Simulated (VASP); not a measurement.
# In2GaP3 (P3m1) in VASP: further runs, part 2 of 2

VASP 6.6.1. The steps go on from the part before.

## 3. Relaxation of cell and atoms, r2SCAN

POSCAR

```
In2GaP3
1.0
    4.1072204890      0.0000000000      0.0000000000
   -2.0536102445      3.5569572824      0.0000000000
    0.0000000000      0.0000000000     10.0914461257
Ga In P
1 2 3
Direct
    0.0000000000      0.0000000000      0.0008415831
    0.6666666667      0.3333333333      0.6734585782
    0.3333333333      0.6666666667      0.3276036497
    0.6666666667      0.3333333333      0.9292247873
    0.3333333333      0.6666666667      0.5819913810
    0.0000000000      0.0000000000      0.2368800208
```

INCAR.step1

```
PREC = Accurate ; ENCUT = 600
ISMEAR = -1 ; SIGMA = 0.02
LREAL = False ; LASPH = True
NELM = 80 ; GGA = PE
ALGO = Normal ; EDIFF = 1E-4
LWAVE = True ; LCHARG = False
```

INCAR.step2

```
PREC = Accurate ; ENCUT = 600
EDIFF = 1E-6 ; ISMEAR = -1
SIGMA = 0.02 ; LREAL = False
LASPH = True ; NELM = 80
ALGO = Normal ; ISIF = 3
LWAVE = False ; LCHARG = False
METAGGA = R2SCAN ; LMIXTAU = True
IBRION = 2 ; NSW = 80
EDIFFG = -0.005 ; ISTART = 1
```

KPOINTS

```
regular mesh
0
Gamma
  6 6 2
```

Potentials or basis: VASP PAW PBE potentials, release 64 (Ga_d, In_d, P).

Run with:

```bash
cat potpaw_PBE.64/Ga_d/POTCAR potpaw_PBE.64/In_d/POTCAR potpaw_PBE.64/P/POTCAR > POTCAR
cp INCAR.step1 INCAR
mpirun -np 1 vasp_std > vasp.out
cp INCAR.step2 INCAR
mpirun -np 1 vasp_std > vasp.out
```

OUTCAR:

```text
PREC = Accurate
   ENCUT = 600
   EDIFF = 1E-6
   ISMEAR = -1
   LREAL = False
   LASPH = True
   NELM = 80
   ISIF = 3
   METAGGA = R2SCAN
   IBRION = 2
   NSW = 80
   EDIFFG = -0.005
   ISTART = 1

 ion  position               nearest neighbor table
   1  0.000  0.000  0.001-   6 2.38   4 2.48   4 2.48   4 2.48
   2  0.667  0.333  0.673-   5 2.54   5 2.54   5 2.54   4 2.58
   3  0.333  0.667  0.328-   6 2.54   6 2.54   6 2.54   5 2.57
   4  0.667  0.333  0.929-   1 2.48   1 2.48   1 2.48   2 2.58
   5  0.333  0.667  0.582-   2 2.54   2 2.54   2 2.54   3 2.57
   6  0.000  0.000  0.237-   1 2.38   3 2.54   3 2.54   3 2.54

  LATTYP: Found a hexagonal cell.
 ALAT       =     4.1072204890
 C/A-ratio  =     2.4570013109

  Lattice vectors:

 A1 = (   4.1072204890,   0.0000000000,   0.0000000000)
 A2 = (  -2.0536102445,   3.5569572824,   0.0000000000)
 A3 = (   0.0000000000,   0.0000000000,  10.0914461257)

Analysis of symmetry for initial positions (statically):
=====================================================================
 Subroutine PRICEL returns:
 Original cell was already a primitive cell.

 Routine SETGRP: Setting up the symmetry group for a
 hexagonal supercell.

 Subroutine GETGRP returns: Found  6 space group operations
 (whereof  6 operations were pure point group operations)
 out of a pool of 24 trial point group operations.

The static configuration has the point symmetry C_3v.

Analysis of symmetry for dynamics (positions and initial velocities):
=====================================================================
 Subroutine PRICEL returns:
 Original cell was already a primitive cell.

 Routine SETGRP: Setting up the symmetry group for a
 hexagonal supercell.

 Subroutine GETGRP returns: Found  6 space group operations
 (whereof  6 operations were pure point group operations)
 out of a pool of 24 trial point group operations.

The dynamic configuration has the point symmetry C_3v.

 Subroutine INISYM returns: Found  6 space group operations
 (whereof  6 operations are pure point group operations),
 and found     1 'primitive' translations

----------------------------------------------------------------------------------------
[... 109 lines left out ...]
     AMIX     =   0.40;   BMIX     =  1.00
     AMIX_MAG =   1.60;   BMIX_MAG =  1.00
  volume/ion in A,a.u.               =      24.57       165.82
  Fermi-wavevector in a.u.,A,eV,Ry     =   1.171330  2.213493 18.667394  1.372015
  Thomas-Fermi vector in A             =   2.307776
   LORBIT       =      0    0 simple, 1 ext, 2 COOP (PROOUT), +10 PAW based schemes
   METAGGA = R2SCAN    functional components
   LHFCALC =     F    Hartree Fock is set to
   AEXX    =    0.0000 exact exchange contribution
   IVDW    =     0    specifies the selected vdW correction
   LEPSILON=     F    determine dielectric tensor
   LRPA    =     F    only Hartree local field effects (RPA)
 conjugate gradient relaxation of ions
 non-spin polarized calculation
  energy-cutoff  :      600.00
  volume of cell :      147.43
 maximum number of plane-waves:      4956
 NGX is ok and might be reduce to    36
   NGX = 17   NGY = 17   NGZ = 41

--------------------------------------- Ionic step        1  -------------------------------------------

 number of electron      53.9999994 magnetization

 Free energy of the ion-electron system (eV)
  ---------------------------------------------------
  ext. energy  EPLUGINS =         0.00000000
  ---------------------------------------------------
  free energy    TOTEN  =       -85.80412220 eV

  energy without entropy =      -85.80412220  energy(sigma->0) =      -85.80412220

 E-fermi :   4.8753     XC(G=0):  -9.8761

 val. band max:        4.4801416207   @ k =   0.0000   0.0000   0.0000
 cond. band min:       5.2774696697   @ k =   0.0000   0.0000   0.0000
 fundamental gap:      0.7973280489
 Fermi energy:         4.8753423099

 k-point     1 :       0.0000    0.0000    0.0000
  band No.  band energies     occupation
      1     -10.6782      2.00000
      2     -10.6149      2.00000
      3     -10.6149      2.00000
      4     -10.5528      2.00000
      5     -10.5528      2.00000
      6     -10.2372      2.00000
[... 592 lines left out ...]
  FREE ENERGIE OF THE ION-ELECTRON SYSTEM (eV)
  ---------------------------------------------------
  free  energy   TOTEN  =       -85.8301860377 eV

  energy  without entropy=      -85.8301860377  energy(sigma->0) =      -85.83018604

[... ionic steps 4 to 10 ...]

--------------------------------------- Ionic step       11  -------------------------------------------

 number of electron      54.0000011 magnetization

------------------------ aborting loop because EDIFF is reached ----------------------------------------
[... 75 lines left out ...]
--------------------------------------- Ionic step       13  -------------------------------------------

 number of electron      54.0000011 magnetization

 Free energy of the ion-electron system (eV)
  ---------------------------------------------------
  ext. energy  EPLUGINS =         0.00000000
  ---------------------------------------------------
  free energy    TOTEN  =       -85.83030427 eV

  energy without entropy =      -85.83030427  energy(sigma->0) =      -85.83030427

 E-fermi :   5.2320     XC(G=0): -10.0094

 val. band max:        4.7792120734   @ k =   0.0000   0.0000   0.0000
 cond. band min:       5.7247225791   @ k =   0.0000   0.0000   0.0000
 fundamental gap:      0.9455105058
 Fermi energy:         5.2319871761

 k-point     1 :       0.0000    0.0000    0.0000
  band No.  band energies     occupation
      1     -10.4251      2.00000
      2     -10.3529      2.00000
      3     -10.3529      2.00000
      4     -10.2857      2.00000
      5     -10.2857      2.00000
      6     -10.0024      2.00000
[... 512 lines left out ...]
  FREE ENERGIE OF THE ION-ELECTRON SYSTEM (eV)
  ---------------------------------------------------
  free  energy   TOTEN  =       -85.8303042694 eV

  energy  without entropy=      -85.8303042694  energy(sigma->0) =      -85.83030427

 reached required accuracy - stopping structural energy minimisation
```

OUTCAR.step1:

```text
PREC = Accurate
   ENCUT = 600
   ISMEAR = -1
   LREAL = False
   LASPH = True
   NELM = 80
[... 713 lines left out ...]
      2.05361      1.18565      9.37722         0.000000     -0.000000     -0.003611
     -0.00000      2.37130      5.87313         0.000000     -0.000000     -0.004774
      0.00000      0.00000      2.39046        -0.000000     -0.000000     -0.004486
 -----------------------------------------------------------------------------------
    total drift:                               -0.000001      0.000000     -0.000211

  FREE ENERGIE OF THE ION-ELECTRON SYSTEM (eV)
  ---------------------------------------------------
  free  energy   TOTEN  =       -25.7317250932 eV

  energy  without entropy=      -25.7317245965  energy(sigma->0) =      -25.73172484
```

Wall time 34 min (1 thread of Intel Xeon 6975P-C (Granite Rapids), shared host); peak memory 0.41 GiB.

What came out:

| Item | Value |
| --- | --- |
| Free energy | -85.8303 eV |
| Relaxed volume | 23.89 Å³/atom |
| Relaxed cell | a = 4.070 Å, b = 4.070 Å, c = 9.992 Å, α = 90.00°, β = 90.00°, γ = 120.00° |
| Space group after relaxing (to 0.05 Å) | P3m1 (No. 156) |
| Energy gained by relaxing | 4.4 meV/atom |
| Ionic steps | 13 |
| Pressure after relaxing | 0.0 GPa |
| Band gap on the k mesh | 0.95 eV, direct |

Step by step:
| step | energy change (eV) | largest force (eV/Å) | pressure (GPa) | volume (Å³) |
| --- | --- | --- | --- | --- |
| 1 | 0.0000 | 0.0817 | -1.96 | 147.43 |
| 2 | -0.0178 | 0.0872 | 1.21 | 141.12 |
| 3 | -0.0261 | 0.0376 | 0.00 | 143.32 |
| 4 | -0.0261 | 0.0362 | -0.04 | 143.40 |
| 5 | -0.0261 | 0.0145 | -0.03 | 143.38 |
| 6 | -0.0261 | 0.0147 | -0.03 | 143.36 |
| 7 | -0.0262 | 0.0140 | -0.02 | 143.36 |
| 8 | -0.0262 | 0.0096 | 0.01 | 143.29 |
| 9 | -0.0262 | 0.0106 | 0.02 | 143.30 |
| 10 | -0.0262 | 0.0116 | 0.00 | 143.31 |
| 11 | -0.0262 | 0.0094 | 0.00 | 143.30 |
| 12 | -0.0262 | 0.0100 | 0.01 | 143.30 |
| 13 | -0.0262 | 0.0016 | 0.00 | 143.31 |

Final structure:
```cif
data_structure
_symmetry_space_group_name_H-M 'P 1'
_symmetry_Int_Tables_number 1
_cell_length_a 4.0695
_cell_length_b 4.0695
_cell_length_c 9.9921
_cell_angle_alpha 90.000
_cell_angle_beta 90.000
_cell_angle_gamma 120.000
_cell_volume 143.31
loop_
_atom_site_label
_atom_site_type_symbol
_atom_site_fract_x
_atom_site_fract_y
_atom_site_fract_z
_atom_site_occupancy
Ga1 Ga 0.00000 0.00000 0.00094 1
In1 In 0.66667 0.33333 0.67358 1
In2 In 0.33333 0.66667 0.32747 1
P1 P 0.66667 0.33333 0.92949 1
P2 P 0.33333 0.66667 0.58189 1
P3 P 0.00000 0.00000 0.23663 1
```

Levels at points of the mesh, in eV from the valence-band top:
```tsv
k point	band 25	band 26	band 27	band 28	band 29	band 30
(0.00, 0.00, 0.00)	-0.16	0.00	0.00	0.95	1.81	2.43
(0.50, 0.00, 0.00)	-2.32	-1.60	-1.40	1.84	2.16	2.87
(0.00, 0.00, 0.50)	-0.43	-0.23	-0.23	1.25	2.39	2.58
(0.50, 0.00, 0.50)	-2.05	-1.14	-1.04	1.64	2.21	2.70
```

Caveat: the PAW data sets were made with another functional, which shifts forces and pressure a little; spin-orbit coupling is left out, which moves the levels of the heavy elements.
